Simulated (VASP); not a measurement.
Crystal: Na4IN.

```xyz
6
Lattice="0.0000 4.1695 4.1695 4.1695 0.0000 4.1695 4.1695 4.1695 0.0000" Properties=species:S:1:pos:R:3 pbc="T T T"
Na    7.2965    7.2965    7.2965
Na    5.2120    5.2120    7.2965
Na    5.2120    7.2965    5.2120
Na    7.2965    5.2120    5.2120
I     2.0848    2.0848    2.0848
N     4.1695    4.1695    4.1695
```

The cell was generated, and may not be a known phase.

```yaml
Program: VASP 6.6.1
Task: relaxation of cell and atoms
Functional: PBE
Potentials_or_basis: VASP PAW PBE potentials, release 64 (Na_pv, I, N)
Cutoff: 600 eV
k_mesh: 3 × 3 × 3
Occupations: gaussian, width 0.15 eV
Spin: no spin polarisation
```

At the start: pressure 0.6 GPa; volume 24.16 Å³/atom.

Where does the relaxation end?

Over 3 steps the energy falls by 4.2 meV/atom and the volume is 25.07 Å³/atom (+3.8 %); space group F-43m (No. 216, to 0.1 Å) before and after.

Step by step:
```tsv
step	energy change (eV)	largest force (eV/Å)	pressure (GPa)	volume (Å³)
1	0.0000	0.2301	0.63	144.97
2	-0.0148	0.1372	0.42	146.98
3	-0.0254	0.0110	0.13	150.44
```

Final structure:
```
CELL_PARAMETERS angstrom
0.00000 4.22130 4.22130
4.22130 0.00000 4.22130
4.22130 4.22130 0.00000
ATOMIC_POSITIONS crystal
Na 0.87292 0.87292 0.87292
Na 0.87292 0.87292 0.38126
Na 0.87292 0.38126 0.87292
Na 0.38126 0.87292 0.87292
I 0.25000 0.25000 0.25000
N 0.50000 0.50000 0.50000
```

Caveat: the k points lie up to 0.43 Å⁻¹ apart in the final cell.

Time and hardware: the PBE cell relaxation behind this (6 atoms in its input) took 2.5 min of wall time on one MPI rank of Intel Xeon 8481C. Launch command: `mpirun -np 1 vasp_std > vasp.out`. The host was shared with other jobs.
